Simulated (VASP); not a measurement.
# AlNi in VASP: further runs

Runs on AlNi. Level: PBE. Tasks: single point.

Program: VASP 6.6.1. These are calculated values, not measurements. Logs are shortened: lines on timing, memory, paths and dates and some standing lists are left out, and cuts for length are marked.

## Step 1: The cell of the first run

The cell holds a wire or tube with vacuum around it, 22 atoms: a = 19.100 Å, b = 19.400 Å, c = 2.893 Å, α = 90.00°, β = 90.00°, γ = 90.00°.

## Step 2: Single point, PBE

Input file INCAR:

```
ALGO = Normal ; EDIFF = 1E-7
ENCUT = 520 ; GGA = PE
ISIF = 2 ; ISMEAR = 0
LASPH = T ; LCHARG = F
LREAL = Auto ; LWAVE = F
NBANDS = 88 ; NELM = 60
PREC = Accurate ; SIGMA = 0.05
```

Input file KPOINTS:

```
k-points
0
Gamma
  1 1 19
```

Input file POSCAR:

```
AlNi
1.0
   19.1000000000      0.0000000000      0.0000000000
    0.0000000000     19.4000000000      0.0000000000
    0.0000000000      0.0000000000      2.8930835297
Al Ni
11 11
Direct
    0.2349269017      0.5372820042      0.0000000000
    0.3863972436      0.3881539873      0.0000000000
    0.3863972436      0.5372820042      0.0000000000
    0.3863972436      0.6864100212      0.0000000000
    0.5378675855      0.2390259703      0.0000000000
    0.5378675855      0.3881539873      0.0000000000
    0.5378675855      0.5372820042      0.0000000000
    0.5378675855      0.6864100212      0.0000000000
    0.6893379273      0.3881539873      0.0000000000
    0.6893379273      0.5372820042      0.0000000000
    0.6893379273      0.6864100212      0.0000000000
    0.3106620727      0.3135899788      0.5000000000
    0.3106620727      0.4627179958      0.5000000000
    0.3106620727      0.6118460127      0.5000000000
    0.4621324145      0.3135899788      0.5000000000
    0.4621324145      0.4627179958      0.5000000000
    0.4621324145      0.6118460127      0.5000000000
    0.4621324145      0.7609740297      0.5000000000
    0.6136027564      0.3135899788      0.5000000000
    0.6136027564      0.4627179958      0.5000000000
    0.6136027564      0.6118460127      0.5000000000
    0.7650730983      0.4627179958      0.5000000000
```

Potentials or basis: VASP PAW PBE potentials, release 64 (Al, Ni).

Started as:

```sh
$ cat potpaw_PBE.64/Al/POTCAR potpaw_PBE.64/Ni/POTCAR > POTCAR
$ mpirun -np 1 vasp_std > vasp.out
```

OUTCAR:

```text
EDIFF = 1E-7
   ENCUT = 520
   GGA = PE
   ISIF = 2
   ISMEAR = 0
   LASPH = T
   LREAL = Auto
   NELM = 60
   PREC = Accurate

 ion  position               nearest neighbor table
   1  0.235  0.537  0.000-  13 2.51  13 2.51  14 2.51  14 2.51   3 2.89
   2  0.386  0.388  0.000-  15 2.51  16 2.51  15 2.51  16 2.51  12 2.51  13 2.51  12 2.51  13 2.51
                             3 2.89   6 2.89
   3  0.386  0.537  0.000-  16 2.51  16 2.51  13 2.51  13 2.51  17 2.51  17 2.51  14 2.51  14 2.51
                             2 2.89   4 2.89   1 2.89   7 2.89
   4  0.386  0.686  0.000-  17 2.51  17 2.51  14 2.51  14 2.51  18 2.51  18 2.51   3 2.89   8 2.89

   5  0.538  0.239  0.000-  19 2.51  19 2.51  15 2.51  15 2.51   6 2.89
   6  0.538  0.388  0.000-  19 2.51  20 2.51  19 2.51  20 2.51  15 2.51  16 2.51  15 2.51  16 2.51
                             7 2.89   9 2.89   5 2.89   2 2.89
   7  0.538  0.537  0.000-  20 2.51  20 2.51  16 2.51  16 2.51  21 2.51  21 2.51  17 2.51  17 2.51
                             6 2.89  10 2.89   8 2.89   3 2.89
   8  0.538  0.686  0.000-  21 2.51  21 2.51  17 2.51  17 2.51  18 2.51  18 2.51  11 2.89   7 2.89
                             4 2.89
   9  0.689  0.388  0.000-  19 2.51  20 2.51  19 2.51  20 2.51  22 2.51  22 2.51  10 2.89   6 2.89

  10  0.689  0.537  0.000-  20 2.51  20 2.51  22 2.51  22 2.51  21 2.51  21 2.51   9 2.89   7 2.89
                            11 2.89
  11  0.689  0.686  0.000-  21 2.51  21 2.51   8 2.89  10 2.89
  12  0.311  0.314  0.500-   2 2.51   2 2.51  15 2.89  13 2.89
  13  0.311  0.463  0.500-   3 2.51   3 2.51   1 2.51   1 2.51   2 2.51   2 2.51  14 2.89  16 2.89
                            12 2.89
  14  0.311  0.612  0.500-   3 2.51   4 2.51   3 2.51   4 2.51   1 2.51   1 2.51  13 2.89  17 2.89

  15  0.462  0.314  0.500-   2 2.51   2 2.51   6 2.51   6 2.51   5 2.51   5 2.51  12 2.89  16 2.89
                            19 2.89
  16  0.462  0.463  0.500-   3 2.51   3 2.51   7 2.51   7 2.51   2 2.51   2 2.51   6 2.51   6 2.51
                            17 2.89  13 2.89  15 2.89  20 2.89
  17  0.462  0.612  0.500-   3 2.51   4 2.51   3 2.51   4 2.51   7 2.51   8 2.51   7 2.51   8 2.51
                            16 2.89  14 2.89  18 2.89  21 2.89
  18  0.462  0.761  0.500-   4 2.51   4 2.51   8 2.51   8 2.51  17 2.89
  19  0.614  0.314  0.500-   6 2.51   6 2.51   9 2.51   9 2.51   5 2.51   5 2.51  20 2.89  15 2.89

  20  0.614  0.463  0.500-   7 2.51   7 2.51  10 2.51  10 2.51   6 2.51   6 2.51   9 2.51   9 2.51
                            21 2.89  19 2.89  16 2.89  22 2.89
  21  0.614  0.612  0.500-   7 2.51   8 2.51   7 2.51   8 2.51  10 2.51  11 2.51  10 2.51  11 2.51
                            20 2.89  17 2.89
  22  0.765  0.463  0.500-  10 2.51  10 2.51   9 2.51   9 2.51  20 2.89

  LATTYP: Found a simple orthorhombic cell.
 ALAT       =     2.8930835297
 B/A-ratio  =     6.6019524856
 C/A-ratio  =     6.7056480744

  Lattice vectors:

 A1 = (   0.0000000000,   0.0000000000,   2.8930835297)
 A2 = (  19.1000000000,   0.0000000000,   0.0000000000)
 A3 = (   0.0000000000,  19.4000000000,   0.0000000000)

Analysis of symmetry for initial positions (statically):
=====================================================================
 Subroutine PRICEL returns:
 Original cell was already a primitive cell.

 Routine SETGRP: Setting up the symmetry group for a
 simple orthorhombic supercell.

 Subroutine GETGRP returns: Found  2 space group operations
 (whereof  2 operations were pure point group operations)
 out of a pool of  8 trial point group operations.

The static configuration has the point symmetry C_1h.

Analysis of symmetry for dynamics (positions and initial velocities):
=====================================================================
 Subroutine PRICEL returns:
 Original cell was already a primitive cell.

 Routine SETGRP: Setting up the symmetry group for a
 simple orthorhombic supercell.

 Subroutine GETGRP returns: Found  2 space group operations
 (whereof  2 operations were pure point group operations)
 out of a pool of  8 trial point group operations.

The dynamic configuration has the point symmetry C_1h.

 Subroutine INISYM returns: Found  2 space group operations
 (whereof  2 operations are pure point group operations),
 and found     1 'primitive' translations

----------------------------------------------------------------------------------------

                                     Primitive cell

  volume of cell :    1072.0032
[... 64 lines left out ...]
 generate k-points for:    1    1   19

 Generating k-lattice:

  Cartesian coordinates                     Fractional coordinates (reciprocal lattice)
     0.052356021  0.000000000  0.000000000     1.000000000  0.000000000  0.000000000
     0.000000000  0.051546392  0.000000000     0.000000000  1.000000000  0.000000000
     0.000000000  0.000000000  0.018192209     0.000000000  0.000000000  0.052631579

  Length of vectors
     0.052356021  0.051546392  0.018192209

  Shift w.r.t. Gamma in fractional coordinates (k-lattice)
     0.000000000  0.000000000  0.000000000

 Subroutine IBZKPT returns following result:
 ===========================================

 Found     10 irreducible k-points:

 Following reciprocal coordinates:
            Coordinates               Weight
  0.000000  0.000000  0.000000      1.000000
  0.000000  0.000000  0.052632      2.000000
  0.000000  0.000000  0.105263      2.000000
  0.000000  0.000000  0.157895      2.000000
  0.000000  0.000000  0.210526      2.000000
  0.000000  0.000000  0.263158      2.000000
  0.000000  0.000000  0.315789      2.000000
  0.000000  0.000000  0.368421      2.000000
  0.000000  0.000000  0.421053      2.000000
  0.000000  0.000000  0.473684      2.000000
   k-points           NKPTS =     10   k-points in BZ     NKDIM =     10   number of bands    NBANDS=     88
   number of dos      NEDOS =    301   number of ions     NIONS =     22
   total plane-waves  NPLWV = 497664
   dimension x,y,z NGX =   144 NGY =  144 NGZ =   24
   dimension x,y,z NGXF=   288 NGYF=  288 NGZF=   48
   ions per type =              11  11
   NGX,Y,Z   is equivalent  to a cutoff of  12.53, 12.34, 13.79 a.u.
   NGXF,Y,Z  is equivalent  to a cutoff of  25.07, 24.68, 27.58 a.u.
 SYSTEM =  unknown system
   PREC   = accura    normal or accurate (medium, high low for compatibility)
   ISTART =      0    job   : 0-new  1-cont  2-samecut
   ICHARG =      2    charge: 1-file 2-atom 10-const
   ISPIN  =      1    spin polarized calculation?
   LNONCOLLINEAR =      F non collinear calculations
   LSORBIT =      F    spin-orbit coupling
   LASPH  =      T    aspherical Exc in radial PAW
   ENCUT  =  520.0 eV  38.22 Ry    6.18 a.u.  35.51 36.07  5.38*2*pi/ulx,y,z
   NELM   =     60;   NELMIN=  2; NELMDL= -5     # of ELM steps
   EDIFF  = 0.1E-06   stopping-criterion for ELM
   LREAL  =      T    real-space projection
   EDIFFG = 0.1E-05   stopping-criterion for IOM
   NSW    =      0    number of steps for IOM
   IBRION =     -1    ionic relax: 0-MD 1-quasi-New 2-CG
   NFREE  =      0    steps in history (QN), initial steepest desc. (CG)
   ISIF   =      2    stress and relaxation
   ISYM   =      2    0-nonsym 1-usesym 2-fastsym
   POTIM  = 0.5000    time-step for ionic-motion
   TEBEG  =    0.0;   TEEND  =   0.0 temperature during run
   PSTRESS=    0.0 pullay stress
   NELECT =     143.0000    total number of electrons
   NUPDOWN=      -1.0000    fix difference up-down
   EMIN   =  10.00;   EMAX   =-10.00  energy-range for DOS
   EFERMI =   0.00;   METHOD = LEGACY
   ISMEAR =     0;   SIGMA  =   0.05  broadening in eV -4-tet -1-fermi 0-gaus
   EFERMI_NEDOS =   21; number of points for ismear=-14 and -15
   IALGO  =     38    algorithm
   IMIX   =      4    mixing-type and parameters
     AMIX     =   0.40;   BMIX     =  1.00
     AMIX_MAG =   1.60;   BMIX_MAG =  1.00
  volume/ion in A,a.u.               =      48.73       328.83
  Fermi-wavevector in a.u.,A,eV,Ry     =   0.836479  1.580715  9.519947  0.699696
  Thomas-Fermi vector in A             =   1.950210
   LORBIT       =      0    0 simple, 1 ext, 2 COOP (PROOUT), +10 PAW based schemes
   GGA     = PE    functional components
   LHFCALC =     F    Hartree Fock is set to
   AEXX    =    0.0000 exact exchange contribution
   IVDW    =     0    specifies the selected vdW correction
   LEPSILON=     F    determine dielectric tensor
   LRPA    =     F    only Hartree local field effects (RPA)
 non-spin polarized calculation
 Gauss-broadening in eV      SIGMA  =   0.05
  energy-cutoff  :      520.00
  volume of cell :     1072.00
 maximum number of plane-waves:     28991
 NGX is ok and might be reduce to   144

 number of electron     143.0000052 magnetization

 Free energy of the ion-electron system (eV)
  ---------------------------------------------------
  ext. energy  EPLUGINS =         0.00000000
  ---------------------------------------------------
  free energy    TOTEN  =      -101.40668710 eV

  energy without entropy =     -101.38687714  energy(sigma->0) =     -101.39678212

 E-fermi :  -0.8084     XC(G=0):  -4.2211

 val. band max:       -0.8366299899   @ k =   0.0000   0.0000   0.4737
 cond. band min:      -0.8029187478   @ k =   0.0000   0.0000   0.1053
 fundamental gap:      0.0337112421
 Fermi energy:        -0.8084156089

 k-point     1 :       0.0000    0.0000    0.0000
  band No.  band energies     occupation
      1     -11.0661      2.00000
      2     -10.0475      2.00000
      3      -9.9159      2.00000
      4      -8.7619      2.00000
      5      -8.7162      2.00000
      6      -8.3556      2.00000
[... 849 lines left out ...]
     82       1.4040      0.00000
     83       1.5038      0.00000
 [bands above 83 left out]

------------------------ aborting loop because EDIFF is reached ----------------------------------------

  FORCE on cell =-STRESS in cart. coord.  units (eV):
  Direction    XX          YY          ZZ          XY          YZ          ZX
  --------------------------------------------------------------------------------------
  -------------------------------------------------------------------------------------
  Total       -8.6339755     -8.6215660    -23.4255832     -1.7213269      0.0000000      0.0000000
  in kB      -12.9040289    -12.8854821    -35.0110329     -2.5726331      0.0000000      0.0000000
  external PRESSURE =     -20.2668480 kB  Pullay stress =       0.0000000 kB

 VOLUME and BASIS-vectors are now :
 -----------------------------------------------------------------------------
  energy-cutoff  :      520.00
  volume of cell :     1072.00
      direct lattice vectors                 reciprocal lattice vectors
    19.100000000  0.000000000  0.000000000     0.052356021  0.000000000  0.000000000
     0.000000000 19.400000000  0.000000000     0.000000000  0.051546392  0.000000000
     0.000000000  0.000000000  2.893083530     0.000000000  0.000000000  0.345651963

 POSITION                                       TOTAL-FORCE (eV/Angst)
 -----------------------------------------------------------------------------------
      4.48710     10.42327      0.00000         0.614070      0.060063      0.000000
      7.38019      7.53019      0.00000        -0.723069     -0.720873      0.000000
      7.38019     10.42327      0.00000        -0.397534      0.044825      0.000000
      7.38019     13.31635      0.00000        -0.077231      0.482604      0.000000
     10.27327      4.63710      0.00000         0.062471      0.610678      0.000000
     10.27327      7.53019      0.00000         0.044372     -0.397242      0.000000
[... 14 lines left out ...]
     11.71981     11.86981      1.44654         0.219409      0.219771      0.000000
     14.61290      8.97673      1.44654        -1.019014     -0.001085      0.000000
 -----------------------------------------------------------------------------------
    total drift:                               -0.003715      0.008037      0.000011

  FREE ENERGIE OF THE ION-ELECTRON SYSTEM (eV)
  ---------------------------------------------------
  free  energy   TOTEN  =      -101.4066871008 eV

  energy  without entropy=     -101.3868771376  energy(sigma->0) =     -101.39678212
```

It took 42 min on 1 thread of Intel Xeon 6975P-C (Granite Rapids), shared host; peak memory 1.3 GiB.

Results:

```yaml
Free_energy: -101.4067 eV
Largest_force: 1.620 eV/Å
Band_gap_on_the_k_mesh: zero (an odd number of electrons rules out a gap without spin polarisation)
```

Forces on the atoms (eV/Å):
```
Al   0.614  0.060  0.000
Al  -0.723 -0.721  0.000
Al  -0.398  0.045  0.000
Al  -0.077  0.483  0.000
Al   0.062  0.611  0.000
Al   0.044 -0.397  0.000
Al   0.003  0.000  0.000
Al  -0.414  0.600  0.000
Al   0.480 -0.078  0.000
Al   0.599 -0.411  0.000
Al  -0.081 -0.077  0.000
Ni   1.146  1.145  0.000
Ni  -0.053 -0.082  0.000
Ni   0.285 -0.272  0.000
Ni  -0.081 -0.054  0.000
Ni   0.068  0.068  0.000
Ni   0.134 -0.537  0.000
Ni   0.000 -1.020  0.000
Ni  -0.272  0.285  0.000
Ni  -0.538  0.134  0.000
Ni   0.219  0.220  0.000
Ni  -1.019 -0.001  0.000
```

Levels at points of the mesh, in eV from the Fermi level:
```tsv
k point	band 69	band 70	band 71	band 72	band 73	band 74
(0.00, 0.00, 0.00)	-0.46	-0.46	-0.45	-0.20	-0.19	-0.14
```

Spin polarisation is off, so any magnetic state and its effect on volume and gap are missing.

## Step 3: Single point, PBE

Input file INCAR:

```
SYSTEM = AlNi
PREC     = Accurate       ! precision mode
ENCUT    = 520            ! plane-wave cutoff, eV
EDIFF    = 1E-7           ! SCF threshold, eV
ISMEAR   = 0              ! smearing method
SIGMA    = 0.05           ! smearing width, eV
LREAL    = .False.        ! projectors in reciprocal space
LASPH    = .True.         ! aspherical terms in the spheres
NELM     = 100            ! most SCF steps
ALGO     = Normal         ! electronic algorithm
ISIF     = 2              ! what is computed and relaxed
LWAVE    = .False.        ! write WAVECAR
LCHARG   = .True.         ! write CHGCAR
GGA      = PE             ! functional
LELF     = .True.         ! ELF
LVHAR    = .True.       
NBANDS   = 44             ! bands
```

Input file KPOINTS:

```
Automatic mesh
0
Gamma
  1 1 13
  0 0 0
```

Input file POSCAR:

```
AlNi
1.0
   13.1000000000      0.0000000000      0.0000000000
    0.0000000000     13.6000000000      0.0000000000
    0.0000000000      0.0000000000      3.8544276536
Al Ni
5 5
Direct
    0.3505537913      0.5565510567      0.0000000000
    0.6621395734      0.5527003988      0.0000000000
    0.6600060038      0.3499302903      0.0000000000
    0.4954679008      0.5586415533      0.5000000000
    0.4977739393      0.3379722938      0.5000000000
    0.5134543304      0.6576764117      0.0000000000
    0.4931132328      0.4366318659      0.0000000000
    0.3580248341      0.4524960897      0.5000000000
    0.6395792313      0.6522788407      0.5000000000
    0.6422106719      0.4451211990      0.5000000000
```

Potentials or basis: VASP PAW PBE potentials, release 64 (Al, Ni).

Started as:

```sh
$ cat potpaw_PBE.64/Al/POTCAR potpaw_PBE.64/Ni/POTCAR > POTCAR
$ mpirun -np 1 vasp_std > vasp.out
```

It took 6.7 min on 1 thread of Intel Xeon 6975P-C (Granite Rapids), shared host; peak memory 0.68 GiB.

The run converged. Its results:

```yaml
Free_energy: -42.0741 eV
Largest_force: 0.032 eV/Å
Band_gap_on_the_k_mesh: zero (an odd number of electrons rules out a gap without spin polarisation)
```

Forces on the atoms (eV/Å):
```
Al   0.002  0.001  0.000
Al  -0.007  0.012  0.000
Al  -0.023 -0.014  0.000
Al  -0.004  0.005  0.000
Al   0.010 -0.018  0.000
Ni  -0.010  0.018  0.000
Ni   0.010 -0.005  0.000
Ni  -0.030 -0.012  0.000
Ni   0.029  0.010  0.000
Ni   0.023  0.003  0.000
```

Levels at points of the mesh, in eV from the Fermi level:
```csv
k point,band 28,band 29,band 30,band 31,band 32,band 33,band 34,band 35,band 36,band 37
"(0.00, 0.00, 0.00)",-0.82,-0.60,-0.58,-0.50,-0.17,0.43,0.77,0.79,1.18,2.58
```

The gap in the log of VASP goes by the Fermi energy; the results here count the filled bands.